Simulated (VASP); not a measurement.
# SnTe (Fm-3m) in VASP: further runs, part 2 of 2

VASP 6.6.1.

## Step 3: Single point, r2SCAN

The input, POSCAR:

```
SnTe
1.0
    0.0000000000      3.1565012282      3.1565012282
    3.1565012282      0.0000000000      3.1565012282
    3.1565012282      3.1565012282      0.0000000000
Sn Te
1 1
Direct
    0.5000000000      0.5000000000      0.5000000000
    0.0000000000      0.0000000000      0.0000000000
```

The input, INCAR.step1:

```
SYSTEM = SnTe
PREC     = Accurate       ! precision mode
ENCUT    = 550            ! plane-wave cutoff, eV
ISMEAR   = 0              ! smearing method
SIGMA    = 0.05           ! smearing width, eV
LREAL    = .FALSE.        ! projectors in reciprocal space
LASPH    = .TRUE.         ! aspherical terms in the spheres
NELM     = 120            ! most SCF steps
NBANDS   = 17             ! bands
GGA      = PE             ! functional
ALGO     = Normal         ! electronic algorithm
EDIFF    = 1E-5           ! SCF threshold, eV
LWAVE    = .TRUE.         ! write WAVECAR
LCHARG   = .FALSE.        ! write CHGCAR
GGA_COMPAT= .FALSE.
```

The input, INCAR.step2:

```
SYSTEM = SnTe
PREC     = Accurate       ! precision mode
ENCUT    = 550            ! plane-wave cutoff, eV
EDIFF    = 1E-6           ! SCF threshold, eV
ISMEAR   = 0              ! smearing method
SIGMA    = 0.05           ! smearing width, eV
LREAL    = .FALSE.        ! projectors in reciprocal space
LASPH    = .TRUE.         ! aspherical terms in the spheres
NELM     = 120            ! most SCF steps
ALGO     = Normal         ! electronic algorithm
ISIF     = 2              ! what is computed and relaxed
LWAVE    = .FALSE.        ! write WAVECAR
LCHARG   = .FALSE.        ! write CHGCAR
METAGGA  = R2SCAN         ! meta-GGA
LMIXTAU  = .TRUE.       
NBANDS   = 17             ! bands
ISTART   = 1            
GGA_COMPAT= .FALSE.
```

The input, KPOINTS:

```
regular mesh
0
G
  10 10 10
  0 0 0
```

Potentials or basis: VASP PAW PBE potentials, release 64 (Sn_d, Te).

The run is started by

```
$ cat potpaw_PBE.64/Sn_d/POTCAR potpaw_PBE.64/Te/POTCAR > POTCAR
$ cp INCAR.step1 INCAR
$ mpirun -np 1 vasp_std > vasp.out
$ cp INCAR.step2 INCAR
$ mpirun -np 1 vasp_std > vasp.out
```

OUTCAR:

```text
SYSTEM = SnTe
   PREC = Accurate
   ENCUT = 550
   EDIFF = 1E-6
   ISMEAR = 0
   LREAL = .FALSE.
   LASPH = .TRUE.
   NELM = 120
   ISIF = 2
   METAGGA = R2SCAN
   ISTART = 1

 ion  position               nearest neighbor table
   1  0.500  0.500  0.500-   2 3.16   2 3.16   2 3.16   2 3.16   2 3.16   2 3.16
   2  0.000  0.000  0.000-   1 3.16   1 3.16   1 3.16   1 3.16   1 3.16   1 3.16

  LATTYP: Found a face centered cubic cell.
 ALAT       =     6.3130024564

  Lattice vectors:

 A1 = (   0.0000000000,   3.1565012282,   3.1565012282)
 A2 = (   3.1565012282,   0.0000000000,   3.1565012282)
 A3 = (   3.1565012282,   3.1565012282,   0.0000000000)

Analysis of symmetry for initial positions (statically):
=====================================================================
 Subroutine PRICEL returns:
 Original cell was already a primitive cell.

 Routine SETGRP: Setting up the symmetry group for a
 face centered cubic supercell.

 Subroutine GETGRP returns: Found 48 space group operations
 (whereof 48 operations were pure point group operations)
 out of a pool of 48 trial point group operations.

The static configuration has the point symmetry O_h .

Analysis of symmetry for dynamics (positions and initial velocities):
=====================================================================
 Subroutine PRICEL returns:
 Original cell was already a primitive cell.

 Routine SETGRP: Setting up the symmetry group for a
 face centered cubic supercell.

 Subroutine GETGRP returns: Found 48 space group operations
 (whereof 48 operations were pure point group operations)
 out of a pool of 48 trial point group operations.

The dynamic configuration has the point symmetry O_h .

 Subroutine INISYM returns: Found 48 space group operations
 (whereof 48 operations are pure point group operations),
 and found     1 'primitive' translations

[... 111 lines left out ...]
   IALGO  =     38    algorithm
   IMIX   =      4    mixing-type and parameters
     AMIX     =   0.40;   BMIX     =  1.00
     AMIX_MAG =   1.60;   BMIX_MAG =  1.00
  volume/ion in A,a.u.               =      31.45       212.23
  Fermi-wavevector in a.u.,A,eV,Ry     =   1.117383  2.111548 16.987494  1.248546
  Thomas-Fermi vector in A             =   2.254006
   LORBIT       =      0    0 simple, 1 ext, 2 COOP (PROOUT), +10 PAW based schemes
   METAGGA = R2SCAN    functional components
   LHFCALC =     F    Hartree Fock is set to
   AEXX    =    0.0000 exact exchange contribution
   IVDW    =     0    specifies the selected vdW correction
   LEPSILON=     F    determine dielectric tensor
   LRPA    =     F    only Hartree local field effects (RPA)
 non-spin polarized calculation
 Gauss-broadening in eV      SIGMA  =   0.05
  energy-cutoff  :      550.00
  volume of cell :       62.90
 maximum number of plane-waves:      1863
 NGX is ok and might be reduce to    36

 number of electron      19.9999999 magnetization

 Free energy of the ion-electron system (eV)
  ---------------------------------------------------
  ext. energy  EPLUGINS =         0.00000000
  ---------------------------------------------------
  free energy    TOTEN  =       -50.68192552 eV

  energy without entropy =      -50.68174603  energy(sigma->0) =      -50.68183578

 E-fermi :   7.0497     XC(G=0): -10.0415

 val. band max:        7.0257364048   @ k =   0.5000   0.0000   0.0000
 cond. band min:       7.0735897917   @ k =   0.5000   0.0000   0.0000
 fundamental gap:      0.0478533869
 Fermi energy:         7.0496630919

 k-point     1 :       0.0000    0.0000    0.0000
  band No.  band energies     occupation
      1     -15.8051      2.00000
      2     -15.8051      2.00000
      3     -15.7946      2.00000
      4     -15.7946      2.00000
      5     -15.7946      2.00000
      6      -6.5080      2.00000
[... 457 lines left out ...]
      4     -15.7863      2.00000
      5     -15.7860      2.00000
      6      -5.2548      2.00000
[... 9 lines left out ...]
     16      16.6612      0.00000
     17      16.9726      0.00000

 [... further k-points ...]

------------------------ aborting loop because EDIFF is reached ----------------------------------------

  FORCE on cell =-STRESS in cart. coord.  units (eV):
  Direction    XX          YY          ZZ          XY          YZ          ZX
  --------------------------------------------------------------------------------------
  -------------------------------------------------------------------------------------
  Total        0.5080311      0.5080311      0.5080311      0.0000000      0.0000000      0.0000000
  in kB       12.9405566     12.9405566     12.9405566      0.0000000      0.0000000      0.0000000
  external PRESSURE =      12.9405566 kB  Pullay stress =       0.0000000 kB

 VOLUME and BASIS-vectors are now :
 -----------------------------------------------------------------------------
  energy-cutoff  :      550.00
  volume of cell :       62.90
      direct lattice vectors                 reciprocal lattice vectors
     0.000000000  3.156501228  3.156501228    -0.158403233  0.158403233  0.158403233
     3.156501228  0.000000000  3.156501228     0.158403233 -0.158403233  0.158403233
     3.156501228  3.156501228  0.000000000     0.158403233  0.158403233 -0.158403233

 POSITION                                       TOTAL-FORCE (eV/Angst)
 -----------------------------------------------------------------------------------
      3.15650      3.15650      3.15650        -0.000000     -0.000000      0.000000
      0.00000      0.00000      0.00000         0.000000      0.000000     -0.000000
 -----------------------------------------------------------------------------------
    total drift:                                0.000000      0.000000      0.000000

  FREE ENERGIE OF THE ION-ELECTRON SYSTEM (eV)
  ---------------------------------------------------
  free  energy   TOTEN  =       -50.6819255202 eV

  energy  without entropy=      -50.6817460327  energy(sigma->0) =      -50.68183578
```

OUTCAR.step1:

```text
SYSTEM = SnTe
   PREC = Accurate
   ENCUT = 550
   ISMEAR = 0
   LREAL = .FALSE.
   LASPH = .TRUE.
[... 702 lines left out ...]
      3.15650      3.15650      3.15650        -0.000000     -0.000000     -0.000000
      0.00000      0.00000      0.00000         0.000000      0.000000      0.000000
 -----------------------------------------------------------------------------------
    total drift:                                0.000000      0.000000      0.000000

  FREE ENERGIE OF THE ION-ELECTRON SYSTEM (eV)
  ---------------------------------------------------
  free  energy   TOTEN  =        -7.5470256006 eV

  energy  without entropy=       -7.5469052131  energy(sigma->0) =       -7.54696541
```

Run time: 2.1 min. Hardware: 1 thread of Intel Xeon 8481C, shared host; peak memory 0.24 GiB.

What came out:

```
Free energy            : -50.6819 eV
Pressure               : 1.3 GPa
Band gap on the k mesh : 0.05 eV
```

Caveat: semilocal functionals underestimate gaps, and a narrow one can read as zero; the PAW data sets were made with another functional, which shifts forces and pressure a little; spin-orbit coupling is left out, which moves the levels of the heavy elements. A k mesh can miss the band edges.
